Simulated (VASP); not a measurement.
Rh: single point with PBEsol

Rh:

```xyz
1
Lattice="0.0000 1.8332 1.8332 1.8332 0.0000 1.8332 1.8332 1.8332 0.0000" Properties=species:S:1:pos:R:3 pbc="T T T"
Rh    0.0000    0.0000    0.0000
```

| Quantity | Value |
| --- | --- |
| Program | VASP 6.6.1 |
| Task | single point |
| Functional | PBEsol |
| Potentials or basis | VASP PAW PBE potentials, release 64 (Rh_pv) |
| Cutoff | 500 eV |
| k mesh | 20 × 20 × 20 |
| Occupations | fermi-dirac, width 0.15 eV |
| Spin | no spin polarisation |

```
Pressure               : 35.0 GPa
Band gap on the k mesh : zero (an odd number of electrons rules out a gap without spin polarisation)
```

Levels at points of the mesh, in eV from the Fermi level:
| k point | band 5 | band 6 | band 7 | band 8 | band 9 | band 10 |
| --- | --- | --- | --- | --- | --- | --- |
| (0.00, 0.00, 0.00) | -3.65 | -3.65 | -3.65 | -1.14 | -1.14 | 15.79 |
| (0.50, 0.00, 0.00) | -3.75 | -3.75 | 0.56 | 0.72 | 0.72 | 9.82 |
| (0.50, 0.50, 0.00) | -7.04 | 0.70 | 1.23 | 1.23 | 3.36 | 13.73 |

Wall time 33 s on 1 thread of Intel Xeon 8481C, on a shared host, peak memory 0.15 GiB.

Caveat: the cell stands under pressure; the PAW data sets were made with another functional, which shifts forces and pressure a little.
